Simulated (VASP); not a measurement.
# SnGeTe2 (P4/mmm) in VASP: single point with PBE

Aim: the single point of SnGeTe2 with PBE.

All numbers are computed with VASP 6.6.1; they aren't measurements. Logs are shortened: lines on timing, memory, paths and dates and some standing lists are left out, and cuts for length are marked.

## Step 1: The cell of the first run

Symmetry: P4/mmm, No. 123, tetragonal system. The conventional cell has a = 4.403 Å, b = 4.403 Å, c = 6.224 Å, α = 90.00°, β = 90.00°, γ = 90.00°. Sn (site symmetry 4/mmm) has 6 Te at 3.11 Å within 4.1 Å. Ge (site symmetry 4/mmm) has 6 Te at 3.11 Å within 4.1 Å. Te (site symmetry 4/mmm) has 2 Ge at 3.11 Å and 4 Sn at 3.11 Å within 4.1 Å. Within 4.1 Å of Te (site symmetry 4/mmm) lie 2 Sn at 3.11 Å and 4 Ge at 3.11 Å.

## Step 2: Single point, PBE

INCAR reads:

```
SYSTEM = SnGeTe2
ALGO = Normal ; EDIFF = 1E-6
ENCUT = 520 ; GGA = PE
ISIF = 2 ; ISMEAR = 0
LASPH = .TRUE. ; LCHARG = .FALSE.
LREAL = .FALSE. ; LWAVE = .FALSE.
NBANDS = 28 ; NELM = 80
PREC = Accurate ; SIGMA = 0.1
```

KPOINTS reads:

```
k-points
0
G
  10 10 8
  0 0 0
```

POSCAR reads:

```
SnGeTe2
1.0
    4.4029256105      0.0000000000      0.0000000000
    0.0000000000      4.4029256105      0.0000000000
    0.0000000000      0.0000000000      6.2241837967
Sn Ge Te
1 1 2
Direct
    0.5000000000      0.5000000000      0.5000000000
    0.0000000000      0.0000000000      0.0000000000
    0.0000000000      0.0000000000      0.5000000000
    0.5000000000      0.5000000000      0.0000000000
```

Potentials or basis: VASP PAW PBE potentials, release 64 (Sn_d, Ge_d, Te).

Command:

```bash
$ cat potpaw_PBE.64/Sn_d/POTCAR potpaw_PBE.64/Ge_d/POTCAR potpaw_PBE.64/Te/POTCAR > POTCAR
$ mpirun -np 1 vasp_std > vasp.out
```

OUTCAR:

```text
SYSTEM = SnGeTe2
   EDIFF = 1E-6
   ENCUT = 520
   GGA = PE
   ISIF = 2
   ISMEAR = 0
   LASPH = .TRUE.
   LREAL = .FALSE.
   NELM = 80
   PREC = Accurate

 ion  position               nearest neighbor table
   1  0.500  0.500  0.500-   4 3.11   4 3.11   3 3.11   3 3.11   3 3.11   3 3.11
   2  0.000  0.000  0.000-   3 3.11   3 3.11   4 3.11   4 3.11   4 3.11   4 3.11
   3  0.000  0.000  0.500-   2 3.11   2 3.11   1 3.11   1 3.11   1 3.11   1 3.11
   4  0.500  0.500  0.000-   1 3.11   1 3.11   2 3.11   2 3.11   2 3.11   2 3.11

  LATTYP: Found a simple tetragonal cell.
 ALAT       =     4.4029256105
 C/A-ratio  =     1.4136472762

  Lattice vectors:

 A1 = (   4.4029256105,   0.0000000000,   0.0000000000)
 A2 = (   0.0000000000,   4.4029256105,   0.0000000000)
 A3 = (   0.0000000000,   0.0000000000,   6.2241837967)

Analysis of symmetry for initial positions (statically):
=====================================================================
 Subroutine PRICEL returns:
 Original cell was already a primitive cell.

 Routine SETGRP: Setting up the symmetry group for a
 simple tetragonal supercell.

 Subroutine GETGRP returns: Found 16 space group operations
 (whereof 16 operations were pure point group operations)
 out of a pool of 16 trial point group operations.

The static configuration has the point symmetry D_4h.

Analysis of symmetry for dynamics (positions and initial velocities):
=====================================================================
 Subroutine PRICEL returns:
 Original cell was already a primitive cell.

 Routine SETGRP: Setting up the symmetry group for a
 simple tetragonal supercell.

 Subroutine GETGRP returns: Found 16 space group operations
 (whereof 16 operations were pure point group operations)
 out of a pool of 16 trial point group operations.

The dynamic configuration has the point symmetry D_4h.

 Subroutine INISYM returns: Found 16 space group operations
 (whereof 16 operations are pure point group operations),
 and found     1 'primitive' translations

----------------------------------------------------------------------------------------

                                     Primitive cell

  volume of cell :     120.6605

  direct lattice vectors                    reciprocal lattice vectors
     4.402925610  0.000000000  0.000000000     0.227121711  0.000000000  0.000000000
     0.000000000  4.402925610  0.000000000     0.000000000  0.227121711  0.000000000
     0.000000000  0.000000000  6.224183797     0.000000000  0.000000000  0.160663636

  length of vectors
     4.402925610  4.402925610  6.224183797     0.227121711  0.227121711  0.160663636

  position of ions in fractional coordinates (direct lattice)
     0.500000000  0.500000000  0.500000000
     0.000000000  0.000000000  0.000000000
     0.000000000  0.000000000  0.500000000
     0.500000000  0.500000000  0.000000000

  ion indices of the primitive-cell ions
   primitive index   ion index
                 1           1
                 2           2
                 3           3
                 4           4

----------------------------------------------------------------------------------------

 KPOINTS: k-points

Automatic generation of k-mesh.
 Grid dimensions read from file:
 generate k-points for:   10   10    8

 Generating k-lattice:

  Cartesian coordinates                     Fractional coordinates (reciprocal lattice)
     0.022712171  0.000000000  0.000000000     0.100000000  0.000000000  0.000000000
     0.000000000  0.022712171  0.000000000     0.000000000  0.100000000  0.000000000
     0.000000000  0.000000000  0.020082955     0.000000000  0.000000000  0.125000000

  Length of vectors
     0.022712171  0.022712171  0.020082955

  Shift w.r.t. Gamma in fractional coordinates (k-lattice)
     0.000000000  0.000000000  0.000000000

 Subroutine IBZKPT returns following result:
 ===========================================

 Found    105 irreducible k-points:

 Following reciprocal coordinates:
            Coordinates               Weight
  0.000000  0.000000  0.000000      1.000000
  0.100000  0.000000  0.000000      4.000000
  0.200000  0.000000  0.000000      4.000000
  0.300000  0.000000  0.000000      4.000000
  0.400000  0.000000  0.000000      4.000000
  0.500000  0.000000  0.000000      2.000000
[... 16 lines left out ...]
  0.100000  0.000000  0.125000      8.000000
  0.200000  0.000000  0.125000      8.000000
 [... further k-points ...]
   k-points           NKPTS =    105   k-points in BZ     NKDIM =    105   number of bands    NBANDS=     28
   number of dos      NEDOS =    301   number of ions     NIONS =      4
   total plane-waves  NPLWV =  62208
   dimension x,y,z NGX =    36 NGY =   36 NGZ =   48
   dimension x,y,z NGXF=    72 NGYF=   72 NGZF=   96
   ions per type =               1   1   2
   NGX,Y,Z   is equivalent  to a cutoff of  13.59, 13.59, 12.82 a.u.
   NGXF,Y,Z  is equivalent  to a cutoff of  27.19, 27.19, 25.64 a.u.
 SYSTEM =  SnGeTe2
   PREC   = accura    normal or accurate (medium, high low for compatibility)
   ISTART =      0    job   : 0-new  1-cont  2-samecut
   ICHARG =      2    charge: 1-file 2-atom 10-const
   ISPIN  =      1    spin polarized calculation?
   LNONCOLLINEAR =      F non collinear calculations
   LSORBIT =      F    spin-orbit coupling
   LASPH  =      T    aspherical Exc in radial PAW
   ENCUT  =  520.0 eV  38.22 Ry    6.18 a.u.   8.19  8.19 11.57*2*pi/ulx,y,z
   NELM   =     80;   NELMIN=  2; NELMDL= -5     # of ELM steps
   EDIFF  = 0.1E-05   stopping-criterion for ELM
   LREAL  =      F    real-space projection
   EDIFFG = 0.1E-04   stopping-criterion for IOM
   NSW    =      0    number of steps for IOM
   IBRION =     -1    ionic relax: 0-MD 1-quasi-New 2-CG
   NFREE  =      0    steps in history (QN), initial steepest desc. (CG)
   ISIF   =      2    stress and relaxation
   ISYM   =      2    0-nonsym 1-usesym 2-fastsym
   POTIM  = 0.5000    time-step for ionic-motion
   TEBEG  =    0.0;   TEEND  =   0.0 temperature during run
   PSTRESS=    0.0 pullay stress
   NELECT =      40.0000    total number of electrons
   NUPDOWN=      -1.0000    fix difference up-down
   EMIN   =  10.00;   EMAX   =-10.00  energy-range for DOS
   EFERMI =   0.00;   METHOD = LEGACY
   ISMEAR =     0;   SIGMA  =   0.10  broadening in eV -4-tet -1-fermi 0-gaus
   EFERMI_NEDOS =   21; number of points for ismear=-14 and -15
   IALGO  =     38    algorithm
   IMIX   =      4    mixing-type and parameters
     AMIX     =   0.40;   BMIX     =  1.00
     AMIX_MAG =   1.60;   BMIX_MAG =  1.00
  volume/ion in A,a.u.               =      30.17       203.56
  Fermi-wavevector in a.u.,A,eV,Ry     =   1.133026  2.141108 17.466444  1.283747
  Thomas-Fermi vector in A             =   2.269728
   LORBIT       =      0    0 simple, 1 ext, 2 COOP (PROOUT), +10 PAW based schemes
   GGA     = PE    functional components
   LHFCALC =     F    Hartree Fock is set to
   AEXX    =    0.0000 exact exchange contribution
   IVDW    =     0    specifies the selected vdW correction
   LEPSILON=     F    determine dielectric tensor
   LRPA    =     F    only Hartree local field effects (RPA)
 non-spin polarized calculation
 Gauss-broadening in eV      SIGMA  =   0.10
  energy-cutoff  :      520.00
  volume of cell :      120.66
 maximum number of plane-waves:      3283
 NGX is ok and might be reduce to    36
   NGX = 17   NGY = 17   NGZ = 23

 number of electron      40.0000016 magnetization

 Free energy of the ion-electron system (eV)
  ---------------------------------------------------
  ext. energy  EPLUGINS =         0.00000000
  ---------------------------------------------------
  free energy    TOTEN  =       -15.24892143 eV

  energy without entropy =      -15.24840993  energy(sigma->0) =      -15.24866568

 E-fermi :   6.1767     XC(G=0):  -9.4829

 val. band max:        5.9425537258   @ k =   0.5000   0.0000   0.3750
 cond. band min:       6.2103523253   @ k =   0.5000   0.0000   0.5000
 fundamental gap:      0.2677985994
 Fermi energy:         6.1767308497

 k-point     1 :       0.0000    0.0000    0.0000
  band No.  band energies     occupation
      1     -19.1223      2.00000
      2     -19.1209      2.00000
      3     -19.1198      2.00000
      4     -19.1184      2.00000
      5     -19.1184      2.00000
      6     -15.5609      2.00000
[... 20 lines left out ...]
     27      11.2283      0.00000
     28      11.2293      0.00000

 k-point     2 :       0.1000    0.0000    0.0000
  band No.  band energies     occupation
      1     -19.1222      2.00000
      2     -19.1209      2.00000
      3     -19.1197      2.00000
      4     -19.1185      2.00000
      5     -19.1184      2.00000
      6     -15.5604      2.00000
[... 20 lines left out ...]
     27      11.0984      0.00000
     28      11.2966      0.00000

 k-point     3 :       0.2000    0.0000    0.0000
  band No.  band energies     occupation
      1     -19.1221      2.00000
      2     -19.1212      2.00000
      3     -19.1194      2.00000
      4     -19.1186      2.00000
      5     -19.1184      2.00000
      6     -15.5593      2.00000
[... 20 lines left out ...]
     27      10.9768      0.00000
     28      11.5014      0.00000

 k-point     4 :       0.3000    0.0000    0.0000
  band No.  band energies     occupation
      1     -19.1219      2.00000
      2     -19.1215      2.00000
      3     -19.1190      2.00000
      4     -19.1187      2.00000
      5     -19.1184      2.00000
      6     -15.5582      2.00000
[... 578 lines left out ...]
     27      11.0540      0.00000
     28      11.4721      0.00000

 k-point    23 :       0.1000    0.0000    0.1250
  band No.  band energies     occupation
      1     -19.1222      2.00000
      2     -19.1209      2.00000
      3     -19.1197      2.00000
      4     -19.1185      2.00000
      5     -19.1184      2.00000
      6     -15.5603      2.00000
[... 20 lines left out ...]
     27      11.1704      0.00000
     28      11.4496      0.00000

 k-point    24 :       0.2000    0.0000    0.1250
  band No.  band energies     occupation
      1     -19.1221      2.00000
      2     -19.1212      2.00000
      3     -19.1194      2.00000
      4     -19.1186      2.00000
      5     -19.1184      2.00000
      6     -15.5592      2.00000
[... 20 lines left out ...]
     27      11.1160      0.00000
     28      11.7180      0.00000

 [... further k-points ...]

------------------------ aborting loop because EDIFF is reached ----------------------------------------

  FORCE on cell =-STRESS in cart. coord.  units (eV):
  Direction    XX          YY          ZZ          XY          YZ          ZX
  --------------------------------------------------------------------------------------
  -------------------------------------------------------------------------------------
  Total       -0.0485050     -0.0485050     -0.0458603      0.0000000      0.0000000      0.0000000
  in kB       -0.6440690     -0.6440690     -0.6089515      0.0000000      0.0000000      0.0000000
  external PRESSURE =      -0.6323632 kB  Pullay stress =       0.0000000 kB

 VOLUME and BASIS-vectors are now :
 -----------------------------------------------------------------------------
  energy-cutoff  :      520.00
  volume of cell :      120.66
      direct lattice vectors                 reciprocal lattice vectors
     4.402925610  0.000000000  0.000000000     0.227121711  0.000000000  0.000000000
     0.000000000  4.402925610  0.000000000     0.000000000  0.227121711  0.000000000
     0.000000000  0.000000000  6.224183797     0.000000000  0.000000000  0.160663636

 POSITION                                       TOTAL-FORCE (eV/Angst)
 -----------------------------------------------------------------------------------
      2.20146      2.20146      3.11209         0.000000      0.000000      0.000000
      0.00000      0.00000      0.00000         0.000000      0.000000      0.000000
      0.00000      0.00000      3.11209         0.000000      0.000000      0.000000
      2.20146      2.20146      0.00000         0.000000      0.000000      0.000000
 -----------------------------------------------------------------------------------
    total drift:                                0.000000      0.000000      0.000000

  FREE ENERGIE OF THE ION-ELECTRON SYSTEM (eV)
  ---------------------------------------------------
  free  energy   TOTEN  =       -15.2489214282 eV

  energy  without entropy=      -15.2484099292  energy(sigma->0) =      -15.24866568
```

Run time: 4.5 min. Hardware: 1 thread of AMD EPYC 7R43 (Zen 3), shared host; peak memory 0.46 GiB.

Results:

```
Free energy : -15.2489 eV
Pressure    : -0.1 GPa
```

Caveat: spin-orbit coupling is left out, which moves the levels of the heavy elements.
